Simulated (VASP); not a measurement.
# BeHF (R3m) in VASP: a series of runs

BeHF is run at these levels: PBE+D3(BJ); tasks: single point, relaxation of cell and atoms.

All numbers are computed with VASP 6.6.1; they aren't measurements. Logs are shortened: lines on timing, memory, paths and dates and some standing lists are left out, and cuts for length are marked.

## 1. The cell of the first run

The structure is trigonal, space group R3m (No. 160). Conventional cell: a = 2.457 Å, b = 2.457 Å, c = 13.541 Å, α = 90.00°, β = 90.00°, γ = 120.00°. Within 2.3 Å of Be (site symmetry 3m) lie 3 H at 1.74 Å and 3 F at 1.75 Å. H (site symmetry 3m) has 3 Be at 1.74 Å and 1 F at 2.04 Å within 2.3 Å. Within 2.3 Å of F (site symmetry 3m) lie 3 Be at 1.75 Å and 1 H at 2.04 Å.

## 2. Single point, PBE+D3(BJ)

The input, INCAR:

```
PREC = Accurate
ENCUT = 600
EDIFF = 1E-6
ISMEAR = 0
SIGMA = 0.1
LREAL = False
LASPH = True
NELM = 120
ALGO = Normal
ISIF = 2
LWAVE = False
LCHARG = True
GGA = PE
IVDW = 12
LELF = True
LVHAR = True
NBANDS = 12
GGA_COMPAT = False
```

The input, KPOINTS:

```
Automatic mesh
0
Gamma
  9 9 9
```

The input, POSCAR:

```
BeHF
1.0
    1.2285115162      0.7092814564      4.5137990106
   -1.2285115162      0.7092814564      4.5137990106
    0.0000000000     -1.4185629074      4.5137990115
Be H F
1 1 1
Direct
    0.4165472538      0.4165472538      0.4165472538
    0.0082927505      0.0082927505      0.0082927505
    0.1591890257      0.1591890257      0.1591890257
```

Potentials or basis: VASP PAW PBE potentials, release 64 (Be, H, F).

The run is started by

```sh
cat potpaw_PBE.64/Be/POTCAR potpaw_PBE.64/H/POTCAR potpaw_PBE.64/F/POTCAR > POTCAR
mpirun -np 1 vasp_std > vasp.out
```

OUTCAR:

```text
PREC = Accurate
   ENCUT = 600
   EDIFF = 1E-6
   ISMEAR = 0
   LREAL = False
   LASPH = True
   NELM = 120
   ISIF = 2
   GGA = PE
   IVDW = 12
 IVDW          = 12

 ion  position               nearest neighbor table
   1  0.417  0.417  0.417-   3 1.75   3 1.75   3 1.75
   2  0.008  0.008  0.008-
   3  0.159  0.159  0.159-   1 1.75   1 1.75   1 1.75

  LATTYP: Found a trigonal (rhomboedric) cell.
 ALAT       =     4.7314587854
 COS(alpha) =     0.8651663359

  Lattice vectors:

 A1 = (   1.2285115162,   0.7092814564,   4.5137990106)
 A2 = (  -1.2285115162,   0.7092814564,   4.5137990106)
 A3 = (   0.0000000000,  -1.4185629074,   4.5137990115)

Analysis of symmetry for initial positions (statically):
=====================================================================
 Subroutine PRICEL returns:
 Original cell was already a primitive cell.

 Routine SETGRP: Setting up the symmetry group for a
 trigonal (rhombohedral) supercell.

 Subroutine GETGRP returns: Found  6 space group operations
 (whereof  6 operations were pure point group operations)
 out of a pool of 12 trial point group operations.

The static configuration has the point symmetry C_3v.

Analysis of symmetry for dynamics (positions and initial velocities):
=====================================================================
 Subroutine PRICEL returns:
 Original cell was already a primitive cell.

 Routine SETGRP: Setting up the symmetry group for a
 trigonal (rhombohedral) supercell.

 Subroutine GETGRP returns: Found  6 space group operations
 (whereof  6 operations were pure point group operations)
 out of a pool of 12 trial point group operations.

The dynamic configuration has the point symmetry C_3v.

 Subroutine INISYM returns: Found  6 space group operations
 (whereof  6 operations are pure point group operations),
 and found     1 'primitive' translations

----------------------------------------------------------------------------------------

                                     Primitive cell

  volume of cell :      23.5989

  direct lattice vectors                    reciprocal lattice vectors
     1.228511516  0.709281456  4.513799011     0.406996592  0.234979592  0.073847624
    -1.228511516  0.709281456  4.513799011    -0.406996592  0.234979592  0.073847624
     0.000000000 -1.418562907  4.513799011     0.000000000 -0.469959184  0.073847624

  length of vectors
     4.731458785  4.731458785  4.731458785     0.475725873  0.475725873  0.475725873

  position of ions in fractional coordinates (direct lattice)
     0.416547254  0.416547254  0.416547254
     0.008292750  0.008292750  0.008292750
     0.159189026  0.159189026  0.159189026

  ion indices of the primitive-cell ions
   primitive index   ion index
                 1           1
                 2           2
                 3           3

----------------------------------------------------------------------------------------

 KPOINTS: Automatic mesh

Automatic generation of k-mesh.
 Grid dimensions read from file:
 generate k-points for:    9    9    9

 Generating k-lattice:

  Cartesian coordinates                     Fractional coordinates (reciprocal lattice)
     0.045221844  0.026108844  0.008205292     0.111111111 -0.000000000 -0.000000000
    -0.045221844  0.026108844  0.008205292    -0.000000000  0.111111111 -0.000000000
     0.000000000 -0.052217687  0.008205292     0.000000000  0.000000000  0.111111111

  Length of vectors
     0.052858430  0.052858430  0.052858430

  Shift w.r.t. Gamma in fractional coordinates (k-lattice)
     0.000000000  0.000000000  0.000000000

 Subroutine IBZKPT returns following result:
 ===========================================

 Found     85 irreducible k-points:

 Following reciprocal coordinates:
            Coordinates               Weight
  0.000000  0.000000  0.000000      1.000000
  0.111111 -0.000000 -0.000000      6.000000
  0.222222  0.000000  0.000000      6.000000
  0.333333  0.000000 -0.000000      6.000000
  0.444444  0.000000  0.000000      6.000000
  0.111111  0.111111 -0.000000      6.000000
[... 16 lines left out ...]
 -0.333333  0.333333  0.000000      6.000000
  0.444444  0.444444  0.000000      6.000000
 [... further k-points ...]
   k-points           NKPTS =     85   k-points in BZ     NKDIM =     85   number of bands    NBANDS=     12
   number of dos      NEDOS =    301   number of ions     NIONS =      3
   total plane-waves  NPLWV =  64000
   dimension x,y,z NGX =    40 NGY =   40 NGZ =   40
   dimension x,y,z NGXF=    80 NGYF=   80 NGZF=   80
   ions per type =               1   1   1
   NGX,Y,Z   is equivalent  to a cutoff of  14.05, 14.05, 14.05 a.u.
   NGXF,Y,Z  is equivalent  to a cutoff of  28.11, 28.11, 28.11 a.u.
 SYSTEM =  unknown system
   PREC   = accura    normal or accurate (medium, high low for compatibility)
   ISTART =      0    job   : 0-new  1-cont  2-samecut
   ICHARG =      2    charge: 1-file 2-atom 10-const
   ISPIN  =      1    spin polarized calculation?
   LNONCOLLINEAR =      F non collinear calculations
   LSORBIT =      F    spin-orbit coupling
   LASPH  =      T    aspherical Exc in radial PAW
   ENCUT  =  600.0 eV  44.10 Ry    6.64 a.u.   9.45  9.45  9.45*2*pi/ulx,y,z
   NELM   =    120;   NELMIN=  2; NELMDL= -5     # of ELM steps
   EDIFF  = 0.1E-05   stopping-criterion for ELM
   LREAL  =      F    real-space projection
   EDIFFG = 0.1E-04   stopping-criterion for IOM
   NSW    =      0    number of steps for IOM
   IBRION =     -1    ionic relax: 0-MD 1-quasi-New 2-CG
   NFREE  =      0    steps in history (QN), initial steepest desc. (CG)
   ISIF   =      2    stress and relaxation
   ISYM   =      2    0-nonsym 1-usesym 2-fastsym
   POTIM  = 0.5000    time-step for ionic-motion
   TEBEG  =    0.0;   TEEND  =   0.0 temperature during run
   PSTRESS=    0.0 pullay stress
   NELECT =      10.0000    total number of electrons
   NUPDOWN=      -1.0000    fix difference up-down
   EMIN   =  10.00;   EMAX   =-10.00  energy-range for DOS
   EFERMI =   0.00;   METHOD = LEGACY
   ISMEAR =     0;   SIGMA  =   0.10  broadening in eV -4-tet -1-fermi 0-gaus
   EFERMI_NEDOS =   21; number of points for ismear=-14 and -15
   IALGO  =     38    algorithm
   IMIX   =      4    mixing-type and parameters
     AMIX     =   0.40;   BMIX     =  1.00
     AMIX_MAG =   1.60;   BMIX_MAG =  1.00
  volume/ion in A,a.u.               =       7.87        53.08
  Fermi-wavevector in a.u.,A,eV,Ry     =   1.229639  2.323681 20.572183  1.512013
  Thomas-Fermi vector in A             =   2.364519
   LORBIT       =      0    0 simple, 1 ext, 2 COOP (PROOUT), +10 PAW based schemes
   GGA     = PE    functional components
   LHFCALC =     F    Hartree Fock is set to
   AEXX    =    0.0000 exact exchange contribution
   IVDW    =    12    specifies the selected vdW correction
   LEPSILON=     F    determine dielectric tensor
   LRPA    =     F    only Hartree local field effects (RPA)
 non-spin polarized calculation
 Gauss-broadening in eV      SIGMA  =   0.10
  energy-cutoff  :      600.00
  volume of cell :       23.60
 maximum number of plane-waves:       803
 NGX is ok and might be reduce to    40
   NGX = 19   NGY = 19   NGZ = 19

 number of electron      10.0000000 magnetization

 number of electron       9.9999999 magnetization

 Free energy of the ion-electron system (eV)
  ---------------------------------------------------
  ext. energy  EPLUGINS =         0.00000000
  ---------------------------------------------------
  free energy    TOTEN  =       -12.13995299 eV

  energy without entropy =      -12.13995299  energy(sigma->0) =      -12.13995299

 E-fermi :   2.2891     XC(G=0):  -9.4418

 val. band max:        1.8036555109   @ k =  -0.2222   0.4444   0.1111
 cond. band min:       4.5057563394   @ k =  -0.4444   0.4444   0.0000
 fundamental gap:      2.7021008285
 Fermi energy:         2.2890532675

 k-point     1 :       0.0000    0.0000    0.0000
  band No.  band energies     occupation
      1     -23.6792      2.00000
      2      -6.5763      2.00000
      3      -3.6304      2.00000
      4      -2.1817      2.00000
      5      -2.1817      2.00000
      6       8.7796      0.00000
      7      10.2127      0.00000
      8      16.3419      0.00000
      9      16.3419      0.00000
     10      19.4018      0.00000
     11      24.1297      0.00000
     12      25.8030      0.00000

 k-point     2 :       0.1111   -0.0000   -0.0000
  band No.  band energies     occupation
      1     -23.5495      2.00000
      2      -6.3882      2.00000
      3      -3.3919      2.00000
      4      -2.7760      2.00000
      5      -2.3061      2.00000
      6       8.9851      0.00000
      7      10.7123      0.00000
      8      15.2363      0.00000
      9      15.8925      0.00000
     10      18.3851      0.00000
     11      22.9642      0.00000
     12      25.5040      0.00000

 k-point     3 :       0.2222    0.0000    0.0000
  band No.  band energies     occupation
      1     -23.2037      2.00000
      2      -5.9200      2.00000
      3      -4.2253      2.00000
      4      -2.6104      2.00000
      5      -2.5123      2.00000
      6       8.9608      0.00000
      7      12.0983      0.00000
      8      12.6022      0.00000
      9      14.9385      0.00000
     10      16.9420      0.00000
     11      22.0373      0.00000
     12      23.3534      0.00000
[... 286 lines left out ...]
 k-point    23 :      -0.3333    0.3333    0.0000
  band No.  band energies     occupation
      1     -22.2536      2.00000
      2      -5.6664      2.00000
      3      -5.5019      2.00000
      4      -4.3442      2.00000
      5       1.8037      2.00000
      6       5.3088      0.00000
      7       7.5667      0.00000
      8      14.1589      0.00000
      9      15.1463      0.00000
     10      15.6367      0.00000
     11      19.7097      0.00000
     12      20.7668      0.00000

 k-point    24 :       0.4444    0.4444    0.0000
  band No.  band energies     occupation
      1     -22.4678      2.00000
      2      -6.7278      2.00000
      3      -4.7608      2.00000
      4      -3.1479      2.00000
      5       0.5521      2.00000
      6       4.7907      0.00000
      7      11.4987      0.00000
      8      13.6442      0.00000
      9      13.8341      0.00000
     10      16.2409      0.00000
     11      18.8717      0.00000
     12      21.4395      0.00000

 [... further k-points ...]

------------------------ aborting loop because EDIFF is reached ----------------------------------------

 Edisp (eV)   -0.31534

 E8    (eV) :    -0.0881

  FORCE on cell =-STRESS in cart. coord.  units (eV):
  Direction    XX          YY          ZZ          XY          YZ          ZX
  --------------------------------------------------------------------------------------
  -------------------------------------------------------------------------------------
  Total       0.01606     0.01606     0.03185     0.00000     0.00000     0.00000
  in kB       1.09042     1.09042     2.16232     0.00000     0.00000     0.00000
  external pressure =        1.45 kB  Pullay stress =        0.00 kB

 VOLUME and BASIS-vectors are now :
 -----------------------------------------------------------------------------
  energy-cutoff  :      600.00
  volume of cell :       23.60
      direct lattice vectors                 reciprocal lattice vectors
     1.228511516  0.709281456  4.513799011     0.406996592  0.234979592  0.073847624
    -1.228511516  0.709281456  4.513799011    -0.406996592  0.234979592  0.073847624
     0.000000000 -1.418562907  4.513799011     0.000000000 -0.469959184  0.073847624

 POSITION                                       TOTAL-FORCE (eV/Angst)
 -----------------------------------------------------------------------------------
      0.00000      0.00000      5.64063         0.000000     -0.000000     -0.048652
      0.00000      0.00000      0.11230         0.000000      0.000000      0.003500
      0.00000      0.00000      2.15564         0.000000      0.000000      0.045151
 -----------------------------------------------------------------------------------
    total drift:                               -0.000000      0.000000      0.000352

  FREE ENERGIE OF THE ION-ELECTRON SYSTEM (eV)
  ---------------------------------------------------
  free  energy   TOTEN  =       -12.4552968217 eV

  energy  without entropy=      -12.4552968217  energy(sigma->0) =      -12.45529682
```

Run time: 61 s. Hardware: 1 thread of Intel Xeon 8481C, shared host; peak memory 0.25 GiB.

Results:

```yaml
Free_energy: -12.4553 eV
Pressure: 0.1 GPa
Largest_force: 0.049 eV/Å
Band_gap_on_the_k_mesh: 2.70 eV (least direct gap 3.42 eV)
Dispersion_energy_per_atom: -0.105 eV
```

Forces on the atoms (eV/Å):
```
Be   0.000  0.000 -0.049
H    0.000  0.000  0.004
F    0.000  0.000  0.045
```

Stress tensor (GPa, compression positive):
```
0.11 0.00 0.00
0.00 0.11 0.00
0.00 0.00 0.22
```

A k mesh can miss the band edges.

## 3. Relaxation of cell and atoms, PBE+D3(BJ)

The input, INCAR:

```
  PREC = Accurate
  ENCUT = 600
  EDIFF = 1E-7
  ISMEAR = 0
  SIGMA = 0.02
  LREAL = False
  LASPH = True
  NELM = 120
  ALGO = Normal
  ISIF = 3
  LWAVE = False
  LCHARG = False
  GGA = PE
  IVDW = 12
  IBRION = 2
  NSW = 100
  EDIFFG = -0.01
  GGA_COMPAT = False
  NELMIN = 4
```

The input, KPOINTS:

```
regular mesh
0
Gamma
  12 12 12
```

The input, POSCAR:

```
BeHF
1.0
    1.2285115162      0.7092814546      4.5137990109
   -1.2285115162      0.7092814546      4.5137990109
    0.0000000000     -1.4185629092      4.5137990109
Be H F
1 1 1
Direct
    0.5834527462      0.5834527462      0.5834527462
    0.9917072495      0.9917072495      0.9917072495
    0.8408109743      0.8408109743      0.8408109743
```

Potentials or basis: VASP PAW PBE potentials, release 64 (Be, H, F).

The run is started by

```sh
cat potpaw_PBE.64/Be/POTCAR potpaw_PBE.64/H/POTCAR potpaw_PBE.64/F/POTCAR > POTCAR
mpirun -np 1 vasp_std > vasp.out
```

Wall time 4.1 min (1 thread of Intel Xeon 8481C, shared host); peak memory 0.28 GiB.

The run converged. Its results:

* Free energy: -12.4553 eV
* Relaxed volume: 7.87 Å³/atom
* Relaxed cell: a = 4.733 Å, b = 4.733 Å, c = 4.733 Å, α = 30.09°, β = 30.09°, γ = 30.09°
* Space group after relaxing (to 0.1 Å): R3m (No. 160)
* Energy gained by relaxing: 0.0 meV/atom
* Ionic steps: 3
* Pressure after relaxing: -0.1 GPa
* Largest force after relaxing: 0.009 eV/Å
* Band gap on the k mesh: 2.47 eV (least direct gap 3.35 eV)
* Dispersion energy per atom: -0.105 eV

Forces in eV/Å, atoms in the order of the input:
```
Be   0.000  0.000  0.007
H    0.000  0.000 -0.009
F    0.000  0.000  0.001
```

Stress tensor (GPa, compression positive):
```
-0.02  0.00  0.00
 0.00 -0.02  0.00
 0.00  0.00 -0.17
```

Final structure:
```
CELL_PARAMETERS angstrom
1.22873 0.70941 4.51542
-1.22873 0.70941 4.51542
0.00000 -1.41882 4.51542
ATOMIC_POSITIONS crystal
Be 0.58359 0.58359 0.58359
H 0.99170 0.99170 0.99170
F 0.84069 0.84069 0.84069
```

Levels at points of the mesh, in eV from the valence-band top:
```
           k point  band 1  band 2  band 3  band 4  band 5  band 6  band 7  band 8  band 9
(0.00, 0.00, 0.00)  -25.43   -8.36   -5.42   -3.93   -3.93    6.98    8.44   14.55   14.55
(0.50, 0.00, 0.00)  -24.18   -8.63   -6.32   -4.92   -1.11    2.68    9.32   11.69   12.33
(0.50, 0.50, 0.00)  -24.18   -8.59   -6.46   -4.93   -0.88    2.47    9.91   11.78   11.80
(0.50, 0.50, 0.50)  -25.42   -9.03   -4.05   -3.93   -3.93    4.57   11.20   14.58   14.58
```

A k mesh can miss the band edges.

## 4. Single point, PBE+D3(BJ)

This run uses another cell than the first one, of 7.95 Å³/atom.

The input, INCAR:

```
SYSTEM = BeHF
PREC = Accurate
ENCUT = 600
EDIFF = 1E-6
ISMEAR = 0
SIGMA = 0.02
LREAL = .FALSE.
LASPH = .TRUE.
NELM = 120
ALGO = Normal
ISIF = 2
LWAVE = .FALSE.
LCHARG = .TRUE.
GGA = PE
IVDW = 12
LELF = .TRUE.
LVHAR = .TRUE.
NBANDS = 12
GGA_COMPAT = .FALSE.
```

The input, KPOINTS:

```
Automatic mesh
0
G
  12 12 12
  0 0 0
```

The input, POSCAR:

```
BeHF
1.0
    1.2284733266      0.7092594058      4.5639808684
   -1.2284733266      0.7092594058      4.5639808684
    0.0000000000     -1.4185188116      4.5639808684
Be H F
1 1 1
Direct
    0.5834357012      0.5834357012      0.5834357012
    0.9909343502      0.9909343502      0.9909343502
    0.8416009187      0.8416009187      0.8416009187
```

The run is started by

```sh
cat potpaw_PBE.64/Be/POTCAR potpaw_PBE.64/H/POTCAR potpaw_PBE.64/F/POTCAR > POTCAR
mpirun -np 1 vasp_std > vasp.out
```

Wall time 1.8 min (1 thread of Intel Xeon 8481C, shared host); peak memory 0.28 GiB.

The run converged. Its results:

```yaml
Free_energy: -12.4554 eV
Pressure: 0.0 GPa
Largest_force: 0.041 eV/Å
Band_gap_on_the_k_mesh: 2.47 eV (least direct gap 3.35 eV)
Dispersion_energy_per_atom: -0.104 eV
```

Forces in eV/Å, atoms in the order of the input:
```
Be   0.000  0.000  0.041
H    0.000  0.000 -0.002
F    0.000  0.000 -0.039
```

Stress tensor (GPa, compression positive):
```
 0.14  0.00  0.00
 0.00  0.14  0.00
 0.00  0.00 -0.14
```

Levels at points of the mesh, in eV from the valence-band top:
```tsv
k point	band 3	band 4	band 5	band 6	band 7	band 8
(0.00, 0.00, 0.00)	-5.39	-3.98	-3.98	6.92	8.29	14.54
(0.50, 0.00, 0.00)	-6.36	-4.97	-1.10	2.66	9.31	11.69
(0.50, 0.50, 0.00)	-6.49	-4.97	-0.89	2.47	9.88	11.77
(0.50, 0.50, 0.50)	-4.12	-3.98	-3.98	4.53	11.04	14.56
```

A k mesh can miss the band edges.

## 5. Single point, PBE+D3(BJ)

This run uses another cell than the first one, of 7.58 Å³/atom.

The input, INCAR:

```
SYSTEM = BeHF
  ALGO = Normal
  EDIFF = 1E-6
  ENCUT = 600
  GGA = PE
  GGA_COMPAT = .False.
  ISIF = 2
  ISMEAR = 0
  IVDW = 12
  LASPH = .True.
  LCHARG = .False.
  LREAL = .False.
  LWAVE = .False.
  NBANDS = 12
  NELM = 120
  PREC = Accurate
  SIGMA = 0.1
```

The input, KPOINTS:

```
k-points
0
Gamma
  9 9 9
  0 0 0
```

The input, POSCAR:

```
BeHF
1.0
    1.2635000000      0.7294820700      4.1100339600
   -1.2635000000      0.7294820700      4.1100339600
    0.0000000000     -1.4589641300      4.1100339600
Be H F
1 1 1
Direct
    0.4320460200      0.4320460200      0.4320460200
    0.0000000000      0.0000000000      0.0000000000
    0.1519830100      0.1519830100      0.1519830100
```

The run is started by

```sh
cat potpaw_PBE.64/Be/POTCAR potpaw_PBE.64/H/POTCAR potpaw_PBE.64/F/POTCAR > POTCAR
mpirun -np 1 vasp_std > vasp.out
```

It took 35 s on 1 thread of Intel Xeon 8481C, shared host; peak memory 0.22 GiB.

The run converged. Its results:

```yaml
Free_energy: -11.7270 eV
Pressure: 14.5 GPa
Largest_force: 4.141 eV/Å
Band_gap_on_the_k_mesh: 1.61 eV (least direct gap 2.34 eV)
Dispersion_energy_per_atom: -0.123 eV
```

Forces on the atoms (eV/Å):
```
Be   0.000  0.000 -3.423
H    0.000  0.000 -0.718
F    0.000  0.000  4.141
```

Stress tensor (GPa, compression positive):
```
 9.13  0.00  0.00
 0.00  9.13  0.00
 0.00  0.00 25.36
```

Levels at points of the mesh, in eV from the valence-band top:
| k point | band 3 | band 4 | band 5 | band 6 | band 7 | band 8 |
| --- | --- | --- | --- | --- | --- | --- |
| (0.00, 0.00, 0.00) | -9.03 | -9.03 | -6.25 | 4.72 | 6.55 | 11.18 |

Caveat: the stress differs along the axes, from 9 to 25 GPa; forces of over 1 eV/Å act on the atoms, so gaps and moduli don't describe the material at rest. A k mesh can miss the band edges.

## 6. Overview

| task | cell | k mesh | smearing | gap on the mesh (eV) | pressure (GPa) | largest force (eV/Å) |
| --- | --- | --- | --- | --- | --- | --- |
| single point | a = 4.731 Å, angles 30.1°, 3 atoms, atomic positions A | 9 × 9 × 9 | gaussian 0.1 eV | 2.70 | 0.1 | 0.05 |
| relaxation of cell and atoms | relaxed from a = 4.731 Å, angles 30.1°, 3 atoms, atomic positions A | 12 × 12 × 12 | gaussian 0.02 eV | 2.47 | -0.1 | 0.01 |
| single point | a = 4.779 Å, angles 29.8°, 3 atoms, atomic positions B | 12 × 12 × 12 | gaussian 0.02 eV | 2.47 | 0.0 | 0.04 |
| single point | a = 4.361 Å, angles 33.7°, 3 atoms, atomic positions C | 9 × 9 × 9 | gaussian 0.1 eV | 1.61 | 14.5 | 4.14 |

Alike in all rows: level PBE+D3(BJ); potentials or basis VASP PAW PBE potentials, release 64 (Be, H, F); no spin polarisation; cutoff (eV) 600.

Caveats: the stress differs along the axes, from 9 to 25 GPa (at least some runs); forces of over 1 eV/Å act on the atoms, so gaps and moduli don't describe the material at rest (at least some runs).

Total energies depend on the potentials used, so only differences within one code and one set of settings carry meaning.
